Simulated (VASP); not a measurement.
# SnO3 (P4/mmm) in VASP: a series of runs

The runs below take SnO3 through relaxation of cell and atoms, single point, with PBE.

Everything below comes from runs of VASP 6.6.1. Logs are shortened: lines on timing, memory, paths and dates and some standing lists are left out, and cuts for length are marked.

**1. The cell of the first run**

Symmetry: P4/mmm, No. 123, tetragonal system. The conventional cell has a = 3.529 Å, b = 3.529 Å, c = 4.025 Å, α = 90.00°, β = 90.00°, γ = 90.00°. Within 2.7 Å of Sn (site symmetry 4/mmm) lie 10 O at 2.01 to 2.60 Å. O (site symmetry 4mm) has 1 O at 1.49 Å within 2.0 Å. Within 2.8 Å of O (site symmetry 4/mmm) lie 2 Sn at 2.01 Å and 8 O at 2.80 Å.

The cell was generated, and may not be a known phase.

**2. Relaxation of cell and atoms, PBE**

INCAR reads:

```
SYSTEM = SnO3
PREC = Accurate
ENCUT = 600
EDIFF = 1E-7
ISMEAR = 0
SIGMA = 0.1
LREAL = .False.
LASPH = .True.
NELM = 120
ALGO = Normal
ISIF = 3
LWAVE = .False.
LCHARG = .False.
GGA = PE
IBRION = 2
NSW = 90
EDIFFG = -0.04
GGA_COMPAT = .False.
NELMIN = 4
```

KPOINTS reads:

```
Automatic mesh
0
Gamma
  6 6 4
  0 0 0
```

POSCAR reads:

```
SnO3
1.0
    3.5285815158      0.0000000000      0.0000000000
    0.0000000000      3.5285815158      0.0000000000
    0.0000000000      0.0000000000      4.0247704109
Sn O
1 3
Direct
    0.0000000000      0.0000000000      0.0000000000
    0.5000000000      0.5000000000      0.8149426854
    0.0000000000      0.0000000000      0.5000000000
    0.5000000000      0.5000000000      0.1850573146
```

Potentials or basis: VASP PAW PBE potentials, release 64 (Sn_d, O).

The run is started by

```sh
cat potpaw_PBE.64/Sn_d/POTCAR potpaw_PBE.64/O/POTCAR > POTCAR
mpirun -np 1 vasp_std > vasp.out
```

OUTCAR:

```text
SYSTEM = SnO3
   PREC = Accurate
   ENCUT = 600
   EDIFF = 1E-7
   ISMEAR = 0
   LREAL = .False.
   LASPH = .True.
   NELM = 120
   ISIF = 3
   GGA = PE
   IBRION = 2
   NSW = 90
   EDIFFG = -0.04
   NELMIN = 4

 ion  position               nearest neighbor table
   1  0.000  0.000  0.000-   3 2.01   3 2.01   4 2.60   2 2.60   2 2.60   4 2.60   2 2.60   4 2.60
                             2 2.60   4 2.60
   2  0.500  0.500  0.815-   4 1.49   1 2.60   1 2.60   1 2.60   1 2.60
   3  0.000  0.000  0.500-   1 2.01   1 2.01
   4  0.500  0.500  0.185-   2 1.49   1 2.60   1 2.60   1 2.60   1 2.60

  LATTYP: Found a simple tetragonal cell.
 ALAT       =     3.5285815158
 C/A-ratio  =     1.1406199326

  Lattice vectors:

 A1 = (   3.5285815158,   0.0000000000,   0.0000000000)
 A2 = (   0.0000000000,   3.5285815158,   0.0000000000)
 A3 = (   0.0000000000,   0.0000000000,   4.0247704109)

Analysis of symmetry for initial positions (statically):
=====================================================================
 Subroutine PRICEL returns:
 Original cell was already a primitive cell.

 Routine SETGRP: Setting up the symmetry group for a
 simple tetragonal supercell.

 Subroutine GETGRP returns: Found 16 space group operations
 (whereof 16 operations were pure point group operations)
 out of a pool of 16 trial point group operations.

The static configuration has the point symmetry D_4h.

Analysis of symmetry for dynamics (positions and initial velocities):
=====================================================================
 Subroutine PRICEL returns:
 Original cell was already a primitive cell.

 Routine SETGRP: Setting up the symmetry group for a
 simple tetragonal supercell.

 Subroutine GETGRP returns: Found 16 space group operations
 (whereof 16 operations were pure point group operations)
 out of a pool of 16 trial point group operations.

The dynamic configuration has the point symmetry D_4h.

 Subroutine INISYM returns: Found 16 space group operations
 (whereof 16 operations are pure point group operations),
 and found     1 'primitive' translations

----------------------------------------------------------------------------------------

                                     Primitive cell

  volume of cell :      50.1120

  direct lattice vectors                    reciprocal lattice vectors
     3.528581516  0.000000000  0.000000000     0.283400000  0.000000000  0.000000000
     0.000000000  3.528581516  0.000000000     0.000000000  0.283400000  0.000000000
     0.000000000  0.000000000  4.024770411     0.000000000  0.000000000  0.248461377

  length of vectors
     3.528581516  3.528581516  4.024770411     0.283400000  0.283400000  0.248461377

  position of ions in fractional coordinates (direct lattice)
     0.000000000  0.000000000  0.000000000
     0.500000000  0.500000000  0.814942685
     0.000000000  0.000000000  0.500000000
     0.500000000  0.500000000  0.185057315

  ion indices of the primitive-cell ions
   primitive index   ion index
                 1           1
                 2           2
                 3           3
                 4           4

----------------------------------------------------------------------------------------

 KPOINTS: Automatic mesh

Automatic generation of k-mesh.
 Grid dimensions read from file:
 generate k-points for:    6    6    4

 Generating k-lattice:

  Cartesian coordinates                     Fractional coordinates (reciprocal lattice)
     0.047233333  0.000000000  0.000000000     0.166666667  0.000000000  0.000000000
     0.000000000  0.047233333  0.000000000     0.000000000  0.166666667  0.000000000
     0.000000000  0.000000000  0.062115344     0.000000000  0.000000000  0.250000000

  Length of vectors
     0.047233333  0.047233333  0.062115344

  Shift w.r.t. Gamma in fractional coordinates (k-lattice)
     0.000000000  0.000000000  0.000000000

 Subroutine IBZKPT returns following result:
 ===========================================

 Found     30 irreducible k-points:

 Following reciprocal coordinates:
            Coordinates               Weight
  0.000000  0.000000  0.000000      1.000000
  0.166667  0.000000  0.000000      4.000000
  0.333333  0.000000  0.000000      4.000000
  0.500000  0.000000  0.000000      2.000000
  0.166667  0.166667  0.000000      4.000000
  0.333333  0.166667  0.000000      8.000000
[... 16 lines left out ...]
  0.333333  0.000000  0.500000      4.000000
  0.500000  0.000000  0.500000      2.000000
 [... further k-points ...]
   k-points           NKPTS =     30   k-points in BZ     NKDIM =     30   number of bands    NBANDS=     20
   number of dos      NEDOS =    301   number of ions     NIONS =      4
   total plane-waves  NPLWV =  25088
   dimension x,y,z NGX =    28 NGY =   28 NGZ =   32
   dimension x,y,z NGXF=    56 NGYF=   56 NGZF=   64
   ions per type =               1   3
   NGX,Y,Z   is equivalent  to a cutoff of  13.19, 13.19, 13.22 a.u.
   NGXF,Y,Z  is equivalent  to a cutoff of  26.38, 26.38, 26.44 a.u.
 SYSTEM =  SnO3
   PREC   = accura    normal or accurate (medium, high low for compatibility)
   ISTART =      0    job   : 0-new  1-cont  2-samecut
   ICHARG =      2    charge: 1-file 2-atom 10-const
   ISPIN  =      1    spin polarized calculation?
   LNONCOLLINEAR =      F non collinear calculations
   LSORBIT =      F    spin-orbit coupling
   LASPH  =      T    aspherical Exc in radial PAW
   ENCUT  =  600.0 eV  44.10 Ry    6.64 a.u.   7.05  7.05  8.04*2*pi/ulx,y,z
   NELM   =    120;   NELMIN=  4; NELMDL= -5     # of ELM steps
   EDIFF  = 0.1E-06   stopping-criterion for ELM
   LREAL  =      F    real-space projection
   EDIFFG = -.4E-01   stopping-criterion for IOM
   NSW    =     90    number of steps for IOM
   IBRION =      2    ionic relax: 0-MD 1-quasi-New 2-CG
   NFREE  =      1    steps in history (QN), initial steepest desc. (CG)
   ISIF   =      3    stress and relaxation
   ISYM   =      2    0-nonsym 1-usesym 2-fastsym
   POTIM  = 0.5000    time-step for ionic-motion
   TEBEG  =    0.0;   TEEND  =   0.0 temperature during run
   PSTRESS=    0.0 pullay stress
   NELECT =      32.0000    total number of electrons
   NUPDOWN=      -1.0000    fix difference up-down
   EMIN   =  10.00;   EMAX   =-10.00  energy-range for DOS
   EFERMI =   0.00;   METHOD = LEGACY
   ISMEAR =     0;   SIGMA  =   0.10  broadening in eV -4-tet -1-fermi 0-gaus
   EFERMI_NEDOS =   21; number of points for ismear=-14 and -15
   IALGO  =     38    algorithm
   IMIX   =      4    mixing-type and parameters
     AMIX     =   0.40;   BMIX     =  1.00
     AMIX_MAG =   1.60;   BMIX_MAG =  1.00
  volume/ion in A,a.u.               =      12.53        84.54
  Fermi-wavevector in a.u.,A,eV,Ry     =   1.409757  2.664055 27.040431  1.987416
  Thomas-Fermi vector in A             =   2.531781
   LORBIT       =      0    0 simple, 1 ext, 2 COOP (PROOUT), +10 PAW based schemes
   GGA     = PE    functional components
   LHFCALC =     F    Hartree Fock is set to
   AEXX    =    0.0000 exact exchange contribution
   IVDW    =     0    specifies the selected vdW correction
   LEPSILON=     F    determine dielectric tensor
   LRPA    =     F    only Hartree local field effects (RPA)
 conjugate gradient relaxation of ions
 non-spin polarized calculation
 Gauss-broadening in eV      SIGMA  =   0.10
  energy-cutoff  :      600.00
  volume of cell :       50.11
 maximum number of plane-waves:      1686
   NGX = 15   NGY = 15   NGZ = 17

--------------------------------------- Ionic step        1  -------------------------------------------

 number of electron      32.0000022 magnetization

 Free energy of the ion-electron system (eV)
  ---------------------------------------------------
  ext. energy  EPLUGINS =         0.00000000
  ---------------------------------------------------
  free energy    TOTEN  =       -18.87023281 eV

  energy without entropy =      -18.85485431  energy(sigma->0) =      -18.86254356

------------------------ aborting loop because EDIFF is reached ----------------------------------------

  FORCE on cell =-STRESS in cart. coord.  units (eV):
  Direction    XX          YY          ZZ          XY          YZ          ZX
  --------------------------------------------------------------------------------------
  -------------------------------------------------------------------------------------
  Total       -0.0769098     -0.0769098      0.5924262      0.0000000      0.0000000      0.0000000
  in kB       -2.4589574     -2.4589574     18.9410218      0.0000000      0.0000000      0.0000000
  external PRESSURE =       4.6743690 kB  Pullay stress =       0.0000000 kB
[... 99 lines left out ...]
  energy  without entropy=      -18.8570716657  energy(sigma->0) =      -18.86443860

--------------------------------------- Ionic step        4  -------------------------------------------

 number of electron      32.0000019 magnetization

 Free energy of the ion-electron system (eV)
  ---------------------------------------------------
  ext. energy  EPLUGINS =         0.00000000
  ---------------------------------------------------
  free energy    TOTEN  =       -18.87243029 eV

  energy without entropy =      -18.85838150  energy(sigma->0) =      -18.86540590

 E-fermi :   4.6957     XC(G=0): -10.7426

 val. band max:        4.6660860964   @ k =   0.0000   0.0000   0.2500
 cond. band min:       4.7249020543   @ k =   0.3333   0.1667   0.5000
 fundamental gap:      0.0588159579
 Fermi energy:         4.6957210129

 k-point     1 :       0.0000    0.0000    0.0000
  band No.  band energies     occupation
      1     -17.3750      2.00000
      2     -16.9846      2.00000
      3     -16.8672      2.00000
      4     -16.7606      2.00000
      5     -16.6338      2.00000
      6     -16.6338      2.00000
[... 12 lines left out ...]
     19      12.0959      0.00000
[... 513 lines left out ...]
      4     -16.6972      2.00000
      5     -16.6455      2.00000
      6     -16.4880      2.00000
[... 12 lines left out ...]
     19       8.3834      0.00000
     20      10.2641      0.00000

 [... further k-points ...]

------------------------ aborting loop because EDIFF is reached ----------------------------------------

  FORCE on cell =-STRESS in cart. coord.  units (eV):
  Direction    XX          YY          ZZ          XY          YZ          ZX
  --------------------------------------------------------------------------------------
  -------------------------------------------------------------------------------------
  Total       -0.1244704     -0.1244704     -0.0480642      0.0000000      0.0000000      0.0000000
  in kB       -3.9865283     -3.9865283     -1.5393975      0.0000000      0.0000000      0.0000000
  external PRESSURE =      -3.1708180 kB  Pullay stress =       0.0000000 kB
[... 19 lines left out ...]
  FREE ENERGIE OF THE ION-ELECTRON SYSTEM (eV)
  ---------------------------------------------------
  free  energy   TOTEN  =       -18.8724302918 eV

  energy  without entropy=      -18.8583815048  energy(sigma->0) =      -18.86540590

 reached required accuracy - stopping structural energy minimisation
```

Wall time 77 s (1 thread of Intel Xeon (Emerald Rapids), shared host); peak memory 0.19 GiB.

Results:

- Free energy: -18.8724 eV
- Relaxed volume: 12.51 Å³/atom
- Relaxed cell: a = 3.520 Å, b = 3.520 Å, c = 4.037 Å, α = 90.00°, β = 90.00°, γ = 90.00°
- Space group after relaxing (to 0.1 Å): P4/mmm (No. 123)
- Energy gained by relaxing: 0.5 meV/atom
- Ionic steps: 4
- Pressure after relaxing: -0.3 GPa
- Band gap on the k mesh: zero (bands 16 and 17 overlap by 1.01 eV)

Forces on the atoms (eV/Å):
```
Sn   0.000  0.000  0.000
O    0.000  0.000  0.003
O    0.000  0.000  0.000
O    0.000  0.000 -0.003
```

Stress tensor (GPa, compression positive):
```
-0.40  0.00  0.00
 0.00 -0.40  0.00
 0.00  0.00 -0.15
```

The path:
```csv
step,energy change (eV),largest force (eV/Å),pressure (GPa),volume (Å³)
1,0.0000,0.2107,0.47,50.11
2,0.0031,0.3801,-1.83,50.38
3,-0.0016,0.0118,-0.42,50.21
4,-0.0022,0.0029,-0.32,50.02
```

Final structure:
```
Sn O
1.0
     3.52013    0.00000    0.00000
     0.00000    3.52013    0.00000
     0.00000    0.00000    4.03705
Sn O
1 3
Cartesian
  0.0000 3.5201 0.0000
  1.7601 1.7601 3.2858
  0.0000 3.5201 2.0185
  1.7601 1.7601 0.7513
```

Caveat: the k points lie up to 0.39 Å⁻¹ apart in the final cell, too coarse for converged energies and pressures of a metal; spin-orbit coupling is left out, which moves the levels of the heavy elements.

**3. Single point, PBE**

This run uses another cell than the first one, of 15.79 Å³/atom.

INCAR reads:

```
PREC = Accurate
ENCUT = 600
EDIFF = 1E-6
ISMEAR = 0
SIGMA = 0.1
LREAL = F
LASPH = T
NELM = 120
ALGO = Normal
ISIF = 2
LWAVE = F
LCHARG = F
GGA = PE
NBANDS = 24
GGA_COMPAT = F
```

KPOINTS reads:

```
Automatic mesh
0
Gamma
  6 6 2
```

POSCAR reads:

```
SnO3
1.0
    3.9928793892      0.0000000000      0.0000000000
    0.0000000000      3.9928793892      0.0000000000
    0.0000000000      0.0000000000      3.9610678080
Sn O
1 3
Direct
    0.0000000000      0.0000000000      0.0000000000
    0.5000000000      0.5000000000      0.8262881476
    0.0000000000      0.0000000000      0.5000000000
    0.5000000000      0.5000000000      0.1737118524
```

Potentials or basis: VASP PAW PBE potentials, release 64 (Sn_d, O).

The run is started by

```sh
cat potpaw_PBE.64/Sn_d/POTCAR potpaw_PBE.64/O/POTCAR > POTCAR
mpirun -np 1 vasp_std > vasp.out
```

OUTCAR:

```text
PREC = Accurate
   ENCUT = 600
   EDIFF = 1E-6
   ISMEAR = 0
   LREAL = F
   LASPH = T
   NELM = 120
   ISIF = 2
   GGA = PE

 ion  position               nearest neighbor table
   1  0.000  0.000  0.000-   3 1.98   3 1.98
   2  0.500  0.500  0.826-   4 1.38
   3  0.000  0.000  0.500-   1 1.98   1 1.98
   4  0.500  0.500  0.174-   2 1.38

  LATTYP: Found a simple tetragonal cell.
 ALAT       =     3.9928793892
 C/A-ratio  =     0.9920329221

  Lattice vectors:

 A1 = (   3.9928793892,   0.0000000000,   0.0000000000)
 A2 = (   0.0000000000,   3.9928793892,   0.0000000000)
 A3 = (   0.0000000000,   0.0000000000,   3.9610678080)

Analysis of symmetry for initial positions (statically):
=====================================================================
 Subroutine PRICEL returns:
 Original cell was already a primitive cell.

 Routine SETGRP: Setting up the symmetry group for a
 simple tetragonal supercell.

[... 162 lines left out ...]
  free energy    TOTEN  =       -19.31753075 eV

  energy without entropy =      -19.26960539  energy(sigma->0) =      -19.29356807

 E-fermi :   3.1101     XC(G=0):  -9.4005

 val. band max:        3.0812305505   @ k =   0.3333   0.0000   0.0000
 cond. band min:       3.1296251729   @ k =   0.1667   0.1667   0.0000
 fundamental gap:      0.0483946224
 Fermi energy:         3.1101400258

 k-point     1 :       0.0000    0.0000    0.0000
  band No.  band energies     occupation
      1     -19.7712      2.00000
      2     -19.3604      2.00000
      3     -18.8870      2.00000
      4     -18.8460      2.00000
      5     -18.5832      2.00000
      6     -18.5832      2.00000
[... 529 lines left out ...]
     23      14.1455      0.00000
     24      14.6863      0.00000

------------------------ aborting loop because EDIFF is reached ----------------------------------------

  FORCE on cell =-STRESS in cart. coord.  units (eV):
  Direction    XX          YY          ZZ          XY          YZ          ZX
  --------------------------------------------------------------------------------------
  -------------------------------------------------------------------------------------
  Total       -0.0108358     -0.0108358      0.5958234      0.0000000     -0.0000000      0.0000000
  in kB       -0.2749088     -0.2749088     15.1162300      0.0000000     -0.0000000      0.0000000
  external PRESSURE =       4.8554708 kB  Pullay stress =       0.0000000 kB

 VOLUME and BASIS-vectors are now :
 -----------------------------------------------------------------------------
  energy-cutoff  :      600.00
  volume of cell :       63.15
      direct lattice vectors                 reciprocal lattice vectors
     3.992879389  0.000000000  0.000000000     0.250445832  0.000000000  0.000000000
     0.000000000  3.992879389  0.000000000     0.000000000  0.250445832  0.000000000
     0.000000000  0.000000000  3.961067808     0.000000000  0.000000000  0.252457178

 POSITION                                       TOTAL-FORCE (eV/Angst)
 -----------------------------------------------------------------------------------
      0.00000      0.00000      0.00000         0.000000      0.000000      0.000000
      1.99644      1.99644      3.27298         0.000000      0.000000     -0.365054
      0.00000      0.00000      1.98053         0.000000      0.000000      0.000000
      1.99644      1.99644      0.68808         0.000000     -0.000000      0.365054
 -----------------------------------------------------------------------------------
    total drift:                                0.000000     -0.000000      0.000000

  FREE ENERGIE OF THE ION-ELECTRON SYSTEM (eV)
  ---------------------------------------------------
  free  energy   TOTEN  =       -19.3175307486 eV

  energy  without entropy=      -19.2696053929  energy(sigma->0) =      -19.29356807
```

stdout:

```text
POSCAR found type information on POSCAR SnO
 POSCAR found :  2 types and       4 ions
 scaLAPACK will be used
 LDA part: xc-table for (Slater+PW92), standard interpolation
 POSCAR, INCAR and KPOINTS ok, starting setup
 FFT: planning ... GRIDC
 FFT: planning ... GRID_SOFT
 FFT: planning ... GRID
 WAVECAR not read
 entering main loop
```

Run time: 20 s. Hardware: 1 thread of Intel Xeon 8481C, shared host; peak memory 0.19 GiB.

What came out:

```yaml
Free_energy: -19.3175 eV
Pressure: 0.5 GPa
Largest_force: 0.365 eV/Å
Band_gap_on_the_k_mesh: zero (bands 16 and 17 overlap by 0.20 eV)
```

Forces in eV/Å, atoms in the order of the input:
```
Sn   0.000  0.000  0.000
O    0.000  0.000 -0.365
O    0.000  0.000  0.000
O    0.000  0.000  0.365
```

Stress tensor (GPa, compression positive):
```
-0.03  0.00  0.00
 0.00 -0.03  0.00
 0.00  0.00  1.51
```

Levels at points of the mesh, in eV from the Fermi level:
| k point | band 14 | band 15 | band 16 | band 17 | band 18 | band 19 |
| --- | --- | --- | --- | --- | --- | --- |
| (0.00, 0.00, 0.00) | -2.39 | -2.39 | 0.07 | 0.07 | 5.73 | 5.73 |
| (0.50, 0.00, 0.00) | -2.72 | -1.78 | -0.06 | 0.08 | 2.18 | 4.87 |
| (0.50, 0.50, 0.00) | -2.44 | -2.44 | -0.13 | -0.13 | 3.81 | 3.81 |
| (0.00, 0.00, 0.50) | -2.24 | -0.07 | -0.07 | 1.04 | 4.49 | 4.49 |
| (0.50, 0.00, 0.50) | -2.04 | -0.78 | -0.34 | 0.77 | 2.25 | 3.51 |
| (0.50, 0.50, 0.50) | -2.76 | -0.05 | -0.05 | 2.13 | 2.81 | 2.81 |

Caveat: the k points lie up to 0.79 Å⁻¹ apart; semilocal functionals underestimate gaps, and a narrow one can read as zero; spin-orbit coupling is left out, which moves the levels of the heavy elements.

[end of part 1 of 2]

The gap in the log of VASP goes by the Fermi energy; the results here count the filled bands.